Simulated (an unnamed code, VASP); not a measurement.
## One calculation of CsAg, two programs

File INCAR:

```
SYSTEM = CsAg
ALGO = Normal ; EDIFF = 1E-6
EDIFFG = -0.04 ; ENCUT = 600
GGA = PE ; IBRION = 2
ISIF = 3 ; ISMEAR = 0
LASPH = .True. ; LCHARG = .False.
LREAL = .False. ; LWAVE = .False.
NELM = 60 ; NSW = 90
PREC = Accurate ; SIGMA = 0.1
```

File KPOINTS:

```
k-points
0
Gamma
  4 4 4
  0 0 0
```

The input POSCAR:

```
CsAg
1.0
    0.0000000000      3.3112531152      3.3112531152
    3.3112531152      0.0000000000      3.3112531152
    3.3112531152      3.3112531152      0.0000000000
Cs Ag
1 1
Direct
    0.0000000000      0.0000000000      0.0000000000
    0.7500000000      0.7500000000      0.7500000000
```

Input for the unnamed code:

```yaml
crystal:
  lattice:
    - [0.0, 3.3112531152, 3.3112531152]
    - [3.3112531152, 0.0, 3.3112531152]
    - [3.3112531152, 3.3112531152, 0.0]
  atoms:
    - { symbol: Cs, position: [0.0, 0.0, 0.0] }
    - { symbol: Ag, position: [0.75, 0.75, 0.75] }
basis:
  ecutwfc: 420
kpoints:
  mp_grid: { grid: [4, 4, 4] }
hamiltonian:
  xc: pbe
scf:
  occupations: { method: gaussian, width: 0.1 }
  lower_state_search: "off"
output:
  forces: true
  stress: true
  eigenvalues: true
relax:
  adjacent_minimum: "off"
  f_tol: 0.04
  max_steps: 70
  cell: { stress_tol: 0.4 }
```

Alike in both runs: task relaxation of cell and atoms; functional PBE; k mesh 4 × 4 × 4; occupations gaussian, width 0.1 eV; no spin polarisation.

|  | VASP | unnamed code |
| --- | --- | --- |
| version | VASP 6.6.1 | unnamed code |
| potentials or method | VASP PAW PBE potentials, release 64 (Cs_sv, Ag), cutoff 600 eV | scalar-relativistic, plane waves, PAW |
| valence electrons in the cell | 20 | 28 |

|  | VASP | unnamed code | unnamed code less VASP |
| --- | --- | --- | --- |
| gap on the k mesh at the Fermi level, each at its own relaxed structure (eV) | 1.81 | 1.81 | +0.004 |
| relaxed volume (Å³/atom) | 77.39 | 77.55 | +0.157 |
| relaxed cell length with the largest relative difference (Å) | 6.027 | 6.031 | +0.0041 |

VASP's potentials hold 20 valence electrons a cell and the unnamed code's 28, so a difference there can come from the potentials and not from the codes.

Spin-orbit coupling is off throughout. Noted on VASP's run: the volume moved by over 15 %.

How long it took:

|  | unnamed code | VASP |
| --- | --- | --- |
| wall time | 15 s | not given |
| run on | 1 thread | 1 core |
| processor | Arm Neoverse V2 | Intel Xeon 6975P-C (Granite Rapids) |
| launch command | `dft run input.yaml --threads 1 --pin off --max-ram 2560MiB --backend cpu --events-out ev --progress --plain --runs-dir out` | `mpirun -np 1 vasp_std > vasp.out` |

Each run was timed once on a host shared with other jobs, which can slow it. The unnamed code's time covers its whole relaxation, of 11 steps. The unnamed code was a development build. These times show the scale of the cost.
